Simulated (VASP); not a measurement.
# LaTa2GeN3 (R-3m) in VASP: single point with PBE

Aim: the single point of LaTa2GeN3 with PBE.

Program: VASP 6.6.1. These are calculated values, not measurements. Logs are shortened: lines on timing, memory, paths and dates and some standing lists are left out, and cuts for length are marked.

## Step 1: The cell of the first run

Symmetry: R-3m, No. 166, trigonal system. The conventional cell has a = 5.861 Å, b = 5.861 Å, c = 11.807 Å, α = 90.00°, β = 90.00°, γ = 120.00°. La (site symmetry -3m) has 6 N at 2.60 Å and 8 Ta at 3.00 to 3.51 Å within 3.6 Å. Ta (site symmetry 3m) has 3 N at 1.98 Å within 2.6 Å. Within 4.0 Å of Ge (site symmetry -3m) lie 8 Ta at 2.90 to 3.54 Å and 6 N at 2.93 Å and 6 La at 3.91 Å. Within 2.6 Å of N (site symmetry 2/m) lie 2 Ta at 1.98 Å and 2 La at 2.60 Å.

The cell was generated, and may not be a known phase.

## Step 2: Single point, PBE

The input, INCAR:

```
PREC = Accurate
ENCUT = 600
EDIFF = 1E-6
ISMEAR = 0
SIGMA = 0.15
LREAL = F
LASPH = T
NELM = 200
ALGO = Normal
ISIF = 2
LWAVE = F
LCHARG = T
GGA = PE
LELF = T
LVHAR = T
NBANDS = 40
GGA_COMPAT = F
LMAXMIX = 6
```

The input, KPOINTS:

```
regular mesh
0
Gamma
  3 3 3
```

The input, POSCAR:

```
LaTa2GeN3
1.0
    2.9306756366      1.6920263677      3.9355070062
   -2.9306756366      1.6920263677      3.9355070062
    0.0000000000     -3.3840527353      3.9355070062
La Ta Ge N
1 2 1 3
Direct
    0.5000000000      0.5000000000      0.5000000000
    0.7541354722      0.7541354722      0.7541354722
    0.2458645278      0.2458645278      0.2458645278
    0.0000000000      0.0000000000      0.0000000000
    0.5000000000      0.5000000000      0.0000000000
    0.0000000000      0.5000000000      0.5000000000
    0.5000000000      0.0000000000      0.5000000000
```

Potentials or basis: VASP PAW PBE potentials, release 64 (La, Ta_pv, Ge_d, N).

Started as:

```bash
cat potpaw_PBE.64/La/POTCAR potpaw_PBE.64/Ta_pv/POTCAR potpaw_PBE.64/Ge_d/POTCAR potpaw_PBE.64/N/POTCAR > POTCAR
mpirun -np 1 vasp_std > vasp.out
```

OUTCAR:

```text
PREC = Accurate
   ENCUT = 600
   EDIFF = 1E-6
   ISMEAR = 0
   LREAL = F
   LASPH = T
   NELM = 200
   ISIF = 2
   GGA = PE

 ion  position               nearest neighbor table
   1  0.500  0.500  0.500-   5 2.60   5 2.60   7 2.60   6 2.60   7 2.60   6 2.60   2 3.00   3 3.00
                             2 3.51   3 3.51   2 3.51   3 3.51   2 3.51   3 3.51
   2  0.754  0.754  0.754-   5 1.98   6 1.98   7 1.98   4 2.90   1 3.00   1 3.51   1 3.51   1 3.51

   3  0.246  0.246  0.246-   5 1.98   6 1.98   7 1.98   4 2.90   1 3.00   1 3.51   1 3.51   1 3.51

   4  0.000  0.000  0.000-   2 2.90   3 2.90
   5  0.500  0.500  0.000-   2 1.98   3 1.98   1 2.60   1 2.60
   6  0.000  0.500  0.500-   2 1.98   3 1.98   1 2.60   1 2.60
   7  0.500  0.000  0.500-   2 1.98   3 1.98   1 2.60   1 2.60

  LATTYP: Found a trigonal (rhomboedric) cell.
 ALAT       =     5.1903784363
 COS(alpha) =     0.3623718886

  Lattice vectors:

 A1 = (   2.9306756366,   1.6920263677,   3.9355070062)
 A2 = (  -2.9306756366,   1.6920263677,   3.9355070062)
 A3 = (   0.0000000000,  -3.3840527353,   3.9355070062)

Analysis of symmetry for initial positions (statically):
=====================================================================
 Subroutine PRICEL returns:
 Original cell was already a primitive cell.

 Routine SETGRP: Setting up the symmetry group for a
 trigonal (rhombohedral) supercell.

 Subroutine GETGRP returns: Found 12 space group operations
 (whereof 12 operations were pure point group operations)
 out of a pool of 12 trial point group operations.

The static configuration has the point symmetry D_3d.

Analysis of symmetry for dynamics (positions and initial velocities):
=====================================================================
 Subroutine PRICEL returns:
 Original cell was already a primitive cell.

 Routine SETGRP: Setting up the symmetry group for a
 trigonal (rhombohedral) supercell.

 Subroutine GETGRP returns: Found 12 space group operations
 (whereof 12 operations were pure point group operations)
 out of a pool of 12 trial point group operations.

The dynamic configuration has the point symmetry D_3d.

 Subroutine INISYM returns: Found 12 space group operations
 (whereof 12 operations are pure point group operations),
 and found     1 'primitive' translations

----------------------------------------------------------------------------------------

                                     Primitive cell

  volume of cell :     117.0919

  direct lattice vectors                    reciprocal lattice vectors
     2.930675637  1.692026368  3.935507006     0.170609123  0.098501223  0.084698956
    -2.930675637  1.692026368  3.935507006    -0.170609123  0.098501223  0.084698956
     0.000000000 -3.384052735  3.935507006     0.000000000 -0.197002446  0.084698956

  length of vectors
     5.190378436  5.190378436  5.190378436     0.214438515  0.214438515  0.214438515

  position of ions in fractional coordinates (direct lattice)
     0.500000000  0.500000000  0.500000000
     0.754135472  0.754135472  0.754135472
     0.245864528  0.245864528  0.245864528
     0.000000000  0.000000000  0.000000000
     0.500000000  0.500000000  0.000000000
     1.000000000  0.500000000  0.500000000
     0.500000000  1.000000000  0.500000000

  ion indices of the primitive-cell ions
   primitive index   ion index
                 1           1
                 2           2
                 3           3
                 4           4
                 5           5
                 6           6
                 7           7

----------------------------------------------------------------------------------------

 KPOINTS: regular mesh

Automatic generation of k-mesh.
 Grid dimensions read from file:
 generate k-points for:    3    3    3

 Generating k-lattice:

  Cartesian coordinates                     Fractional coordinates (reciprocal lattice)
     0.056869708  0.032833741  0.028232985     0.333333333  0.000000000  0.000000000
    -0.056869708  0.032833741  0.028232985     0.000000000  0.333333333  0.000000000
     0.000000000 -0.065667482  0.028232985     0.000000000  0.000000000  0.333333333

  Length of vectors
     0.071479505  0.071479505  0.071479505

  Shift w.r.t. Gamma in fractional coordinates (k-lattice)
     0.000000000  0.000000000  0.000000000

 Subroutine IBZKPT returns following result:
 ===========================================

 Found      6 irreducible k-points:

 Following reciprocal coordinates:
            Coordinates               Weight
  0.000000  0.000000  0.000000      1.000000
  0.333333  0.000000 -0.000000      6.000000
  0.333333  0.333333 -0.000000      6.000000
 -0.333333  0.333333  0.000000      6.000000
  0.333333  0.333333  0.333333      2.000000
 -0.333333  0.333333  0.333333      6.000000
   k-points           NKPTS =      6   k-points in BZ     NKDIM =      6   number of bands    NBANDS=     40
   number of dos      NEDOS =    301   number of ions     NIONS =      7
   total plane-waves  NPLWV =  74088
   dimension x,y,z NGX =    42 NGY =   42 NGZ =   42
   dimension x,y,z NGXF=    84 NGYF=   84 NGZF=   84
   ions per type =               1   2   1   3
   NGX,Y,Z   is equivalent  to a cutoff of  13.45, 13.45, 13.45 a.u.
   NGXF,Y,Z  is equivalent  to a cutoff of  26.90, 26.90, 26.90 a.u.
 SYSTEM =  unknown system
   PREC   = accura    normal or accurate (medium, high low for compatibility)
   ISTART =      0    job   : 0-new  1-cont  2-samecut
   ICHARG =      2    charge: 1-file 2-atom 10-const
   ISPIN  =      1    spin polarized calculation?
   LNONCOLLINEAR =      F non collinear calculations
   LSORBIT =      F    spin-orbit coupling
   LASPH  =      T    aspherical Exc in radial PAW
   ENCUT  =  600.0 eV  44.10 Ry    6.64 a.u.  10.37 10.37 10.37*2*pi/ulx,y,z
   NELM   =    200;   NELMIN=  2; NELMDL= -5     # of ELM steps
   EDIFF  = 0.1E-05   stopping-criterion for ELM
   LREAL  =      F    real-space projection
   EDIFFG = 0.1E-04   stopping-criterion for IOM
   NSW    =      0    number of steps for IOM
   IBRION =     -1    ionic relax: 0-MD 1-quasi-New 2-CG
   NFREE  =      0    steps in history (QN), initial steepest desc. (CG)
   ISIF   =      2    stress and relaxation
   ISYM   =      2    0-nonsym 1-usesym 2-fastsym
   POTIM  = 0.5000    time-step for ionic-motion
   TEBEG  =    0.0;   TEEND  =   0.0 temperature during run
   PSTRESS=    0.0 pullay stress
   NELECT =      62.0000    total number of electrons
   NUPDOWN=      -1.0000    fix difference up-down
   EMIN   =  10.00;   EMAX   =-10.00  energy-range for DOS
   EFERMI =   0.00;   METHOD = LEGACY
   ISMEAR =     0;   SIGMA  =   0.15  broadening in eV -4-tet -1-fermi 0-gaus
   EFERMI_NEDOS =   21; number of points for ismear=-14 and -15
   IALGO  =     38    algorithm
   IMIX   =      4    mixing-type and parameters
     AMIX     =   0.40;   BMIX     =  1.00
     AMIX_MAG =   1.60;   BMIX_MAG =  1.00
  volume/ion in A,a.u.               =      16.73       112.88
  Fermi-wavevector in a.u.,A,eV,Ry     =   1.324432  2.502814 23.866267  1.754121
  Thomas-Fermi vector in A             =   2.453967
   LORBIT       =      0    0 simple, 1 ext, 2 COOP (PROOUT), +10 PAW based schemes
   GGA     = PE    functional components
   LHFCALC =     F    Hartree Fock is set to
   AEXX    =    0.0000 exact exchange contribution
   IVDW    =     0    specifies the selected vdW correction
   LEPSILON=     F    determine dielectric tensor
   LRPA    =     F    only Hartree local field effects (RPA)
 non-spin polarized calculation
 Gauss-broadening in eV      SIGMA  =   0.15
  energy-cutoff  :      600.00
  volume of cell :      117.09
 maximum number of plane-waves:      3927
 NGX is ok and might be reduce to    42

 number of electron      61.9999987 magnetization

 Free energy of the ion-electron system (eV)
  ---------------------------------------------------
  ext. energy  EPLUGINS =         0.00000000
  ---------------------------------------------------
  free energy    TOTEN  =       -61.77911312 eV

  energy without entropy =      -61.69028579  energy(sigma->0) =      -61.73469945

 E-fermi :   6.6815     XC(G=0): -11.0667

 val. band max:        6.6495183415   @ k =  -0.3333   0.3333   0.3333
 cond. band min:       6.6930591755   @ k =   0.3333   0.0000  -0.0000
 fundamental gap:      0.0435408341
 Fermi energy:         6.6815494730

 k-point     1 :       0.0000    0.0000    0.0000
  band No.  band energies     occupation
      1     -28.6960      2.00000
      2     -28.6960      2.00000
      3     -28.6473      2.00000
      4     -28.6473      2.00000
      5     -28.6034      2.00000
      6     -28.5643      2.00000
[... 32 lines left out ...]
     39       9.6517      0.00000
     40       9.7440      0.00000

 k-point     2 :       0.3333    0.0000   -0.0000
  band No.  band energies     occupation
      1     -28.6865      2.00000
      2     -28.6859      2.00000
      3     -28.6629      2.00000
      4     -28.6568      2.00000
      5     -28.5939      2.00000
      6     -28.5728      2.00000
[... 32 lines left out ...]
     39       9.2855      0.00000
     40       9.6315      0.00000

 k-point     3 :       0.3333    0.3333   -0.0000
  band No.  band energies     occupation
      1     -28.6996      2.00000
      2     -28.6839      2.00000
      3     -28.6710      2.00000
      4     -28.6448      2.00000
      5     -28.5880      2.00000
      6     -28.5739      2.00000
[... 32 lines left out ...]
     39       9.4119      0.00000
     40       9.6535      0.00000

 k-point     4 :      -0.3333    0.3333    0.0000
  band No.  band energies     occupation
      1     -28.6936      2.00000
      2     -28.6890      2.00000
      3     -28.6662      2.00000
      4     -28.6524      2.00000
      5     -28.5845      2.00000
      6     -28.5763      2.00000
[... 32 lines left out ...]
     39       9.4751      0.00000
     40       9.5942      0.00000

 k-point     5 :       0.3333    0.3333    0.3333
  band No.  band energies     occupation
      1     -28.6868      2.00000
      2     -28.6868      2.00000
      3     -28.6575      2.00000
      4     -28.6575      2.00000
      5     -28.5939      2.00000
      6     -28.5800      2.00000
[... 32 lines left out ...]
     39       9.5674      0.00000
     40       9.6376      0.00000

 k-point     6 :      -0.3333    0.3333    0.3333
  band No.  band energies     occupation
      1     -28.6931      2.00000
      2     -28.6895      2.00000
      3     -28.6626      2.00000
      4     -28.6548      2.00000
      5     -28.5836      2.00000
      6     -28.5801      2.00000
[... 32 lines left out ...]
     39       9.5903      0.00000
     40       9.7363      0.00000

------------------------ aborting loop because EDIFF is reached ----------------------------------------

  FORCE on cell =-STRESS in cart. coord.  units (eV):
  Direction    XX          YY          ZZ          XY          YZ          ZX
  --------------------------------------------------------------------------------------
  -------------------------------------------------------------------------------------
  Total        0.6502599      0.6502599      0.2341374      0.0000000      0.0000000      0.0000000
  in kB        8.8975568      8.8975568      3.2037202      0.0000000      0.0000000      0.0000000
  external PRESSURE =       6.9996112 kB  Pullay stress =       0.0000000 kB

 VOLUME and BASIS-vectors are now :
 -----------------------------------------------------------------------------
  energy-cutoff  :      600.00
  volume of cell :      117.09
      direct lattice vectors                 reciprocal lattice vectors
     2.930675637  1.692026368  3.935507006     0.170609123  0.098501223  0.084698956
    -2.930675637  1.692026368  3.935507006    -0.170609123  0.098501223  0.084698956
     0.000000000 -3.384052735  3.935507006     0.000000000 -0.197002446  0.084698956

 POSITION                                       TOTAL-FORCE (eV/Angst)
 -----------------------------------------------------------------------------------
      0.00000      0.00000      5.90326         0.000000     -0.000000     -0.000000
      0.00000      0.00000      8.90372         0.000000      0.000000      0.090993
      0.00000      0.00000      2.90280         0.000000     -0.000000     -0.090993
      0.00000      0.00000      0.00000         0.000000      0.000000     -0.000000
      0.00000      1.69203      3.93551         0.000000     -0.000000     -0.000000
     -1.46534     -0.84601      3.93551         0.000000     -0.000000     -0.000000
      1.46534     -0.84601      3.93551        -0.000000      0.000000     -0.000000
 -----------------------------------------------------------------------------------
    total drift:                                0.000000     -0.000000     -0.000000

  FREE ENERGIE OF THE ION-ELECTRON SYSTEM (eV)
  ---------------------------------------------------
  free  energy   TOTEN  =       -61.7791131186 eV

  energy  without entropy=      -61.6902857901  energy(sigma->0) =      -61.73469945
```

Wall time 78 s (1 thread of Intel Xeon (Emerald Rapids), shared host); peak memory 0.28 GiB.

What came out:

| Quantity | Value |
| --- | --- |
| Free energy | -61.7791 eV |
| Pressure | 0.7 GPa |
| Largest force | 0.091 eV/Å |
| Band gap on the k mesh | zero (bands 31 and 32 overlap by 1.23 eV) |

Forces on the atoms (eV/Å):
```
La   0.000  0.000  0.000
Ta   0.000  0.000  0.091
Ta   0.000  0.000 -0.091
Ge   0.000  0.000  0.000
N    0.000  0.000  0.000
N    0.000  0.000  0.000
N    0.000  0.000  0.000
```

Caveat: the k points lie up to 0.45 Å⁻¹ apart, too coarse for converged energies and pressures of a metal; spin-orbit coupling is left out, which moves the levels of the heavy elements.

The gap in the log of VASP goes by the Fermi energy; the results here count the filled bands.